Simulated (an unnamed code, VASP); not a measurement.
**BN: VASP beside the unnamed code**

File INCAR:

```
PREC = Accurate ; ENCUT = 520
EDIFF = 1E-7 ; ISMEAR = 1
SIGMA = 0.05 ; LREAL = F
LASPH = T ; NELM = 80
ALGO = Normal ; ISIF = 2
LWAVE = F ; LCHARG = F
GGA = PE ; IVDW = 12
NBANDS = 16
```

File KPOINTS:

```
regular mesh
0
Gamma
  12 12 4
```

The input POSCAR:

```
BN
1.0
    2.4477203560      0.0000000000      0.0000000000
   -1.2238601780      2.1703573356      0.0000000000
    0.0000000000      0.0000000000      6.5923998870
B N
2 2
Direct
   -0.1383014547      0.0000000000      0.5000000000
    0.4718745842      0.6666666667      0.0000000000
    0.1378735981      0.0000000000      0.0000000000
    0.5286080042      0.3333333333      0.5000000000
```

Input for the unnamed code:

```yaml
crystal:
  lattice:
    - [2.447720356, 0.0, 0.0]
    - [-1.223860178, 2.1703573356, 0.0]
    - [0.0, 0.0, 6.592399887]
  atoms:
    - { symbol: B, position: [-0.1383014547, 0.0, 0.5] }
    - { symbol: B, position: [0.4718745842, 0.6666666667, 0.0] }
    - { symbol: "N", position: [0.1378735981, 0.0, 0.0] }
    - { symbol: "N", position: [0.5286080042, 0.3333333333, 0.5] }
basis:
  ecutwfc: 520.0
kpoints:
  mp_grid: { grid: [12, 12, 4] }
hamiltonian:
  xc: pbe
  dispersion: d3bj
scf:
  occupations: { method: methfessel_paxton, width: 0.05 }
output:
  forces: true
  stress: true
  eigenvalues: true
```

Change from the starting cell: mode 4 frozen in at -0.347 Å, normal strain along x -0.0233.

Alike in both runs: task single point; functional PBE; dispersion D3(BJ); k mesh 12 × 12 × 4; occupations methfessel-paxton of order 1, width 0.05 eV; no spin polarisation.

|  | VASP | unnamed code |
| --- | --- | --- |
| version | VASP 6.6.1 | unnamed code |
| potentials or method | VASP PAW PBE potentials, release 64 (B, N) | scalar-relativistic, plane waves, PAW |
| plane-wave cutoff (eV) | 520 | 520 |
| valence electrons in the cell | 16 | 16 |

```tsv
	VASP	unnamed code	unnamed code less VASP
gap on the k mesh at the Fermi level (eV)	3.60	3.61	+0.008
least direct gap on the mesh (eV)	3.95	3.95	+0.007
pressure (GPa)	9.3	9.2	-0.04
traceless stress, the component that is largest in VASP (GPa)	13.66	13.53	-0.131
rms of the force components (eV/Å)	0.202	0.202	-0.0002
```

Atom by atom the forces differ by 0.000 eV/Å (rms over components).

Run times:

|  | VASP | unnamed code |
| --- | --- | --- |
| wall time | not given | 11 s |
| run on | 1 core | 1 thread |
| processor | Intel Xeon Platinum 8488C (Sapphire Rapids) | Arm Neoverse V1 |
| launch command | `mpirun -np 1 vasp_std > vasp.out` | `dft run input.yaml --threads 1 --pin off --max-ram 2048MiB --backend cpu --events-out ev --progress --plain --runs-dir out` |

Each time is that of a single run on a host shared with other jobs, which can slow it. A run may also have computed things that aren't shown. The unnamed code was a development build. These times show the scale of the cost.
